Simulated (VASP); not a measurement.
The system is TiB.

```
CELL_PARAMETERS angstrom
3.82963 0.00000 0.00000
-1.91481 3.31655 0.00000
0.00000 0.00000 6.61956
ATOMIC_POSITIONS crystal
Ti 0.00000 0.00000 0.00000
Ti 0.33333 0.66667 0.33333
Ti 0.66667 0.33333 0.66667
B 0.00000 0.00000 0.25000
B 0.33333 0.66667 0.58333
B 0.66667 0.33333 0.91667
```

```yaml
Program: VASP 6.6.1
Task: relaxation of cell and atoms
Functional: PBEsol
Potentials_or_basis: VASP PAW PBE potentials, release 64 (Ti_sv, B)
Cutoff: 600 eV
k_mesh: 12 × 12 × 7
Occupations: gaussian, width 0.1 eV
Spin: no spin polarisation
```

At the start: pressure 21.4 GPa; volume 14.01 Å³/atom.

Q: Where does the relaxation end?

A: Over 51 steps the energy falls by 1831.7 meV/atom and the volume is 11.32 Å³/atom (-19.2 %); space group R3m (No. 160, to 0.1 Å) before, Fm-3m (No. 225, to 0.1 Å).

Step by step:
```tsv
step	energy change (eV)	largest force (eV/Å)	pressure (GPa)	volume (Å³)
1	0.0000	9.3933	21.38	84.08
3	-3.6278	0.9871	-18.44	104.71
5	-4.8864	0.3730	-13.86	94.02
7	-5.2547	0.8155	-10.16	90.60
9	-6.1297	1.4438	-2.24	81.39
11	-6.9950	2.5967	25.29	65.10
13	-7.9425	2.1974	40.53	57.02
15	-9.7718	0.3107	-4.49	66.52
17	-9.8543	0.2728	-2.50	65.98
19	-10.2256	0.2017	12.23	62.74
21	-10.4099	0.4589	6.30	65.03
23	-10.4538	0.4804	2.87	66.28
25	-10.5223	0.2113	-1.77	67.74
27	-10.5603	0.0386	1.33	66.67
29	-10.5952	0.2085	-2.27	68.29
31	-10.6021	0.2998	-3.33	68.86
33	-10.6507	0.4941	-2.92	68.97
35	-10.5880	1.6067	0.79	68.37
37	-10.7384	0.9737	-1.57	68.81
39	-10.7884	0.9543	1.71	67.52
41	-10.8871	0.8078	-0.23	68.18
43	-10.9878	0.0096	-0.67	68.14
45	-10.9886	0.0120	-0.19	67.96
47	-10.9894	0.0088	0.23	67.81
49	-10.9901	0.0168	-0.09	67.94
51	-10.9902	0.0036	-0.07	67.90
```

Final structure:
```cif
data_structure
_symmetry_space_group_name_H-M 'P 1'
_symmetry_Int_Tables_number 1
_cell_length_a 3.1734
_cell_length_b 3.1734
_cell_length_c 7.7850
_cell_angle_alpha 90.000
_cell_angle_beta 90.000
_cell_angle_gamma 120.000
_cell_volume 67.90
loop_
_atom_site_label
_atom_site_type_symbol
_atom_site_fract_x
_atom_site_fract_y
_atom_site_fract_z
_atom_site_occupancy
Ti1 Ti 0.00000 0.00000 0.87502 1
Ti2 Ti 0.33333 0.66667 0.20836 1
Ti3 Ti 0.66667 0.33333 0.54169 1
B1 B 0.00000 0.00000 0.37498 1
B2 B 0.33333 0.66667 0.70831 1
B3 B 0.66667 0.33333 0.04164 1
```

Caveat: the volume moved by over 15 % at a fixed basis, so the end points are rough; the PAW data sets were made with another functional, which shifts forces and pressure a little.

Time and hardware: the PBEsol cell relaxation behind this (6 atoms in its input) took 95 min of wall time on one MPI rank of Intel Xeon 6975P-C (Granite Rapids). Command: `mpirun -np 1 vasp_std > vasp.out`. The host was shared with other jobs, which can slow a run.
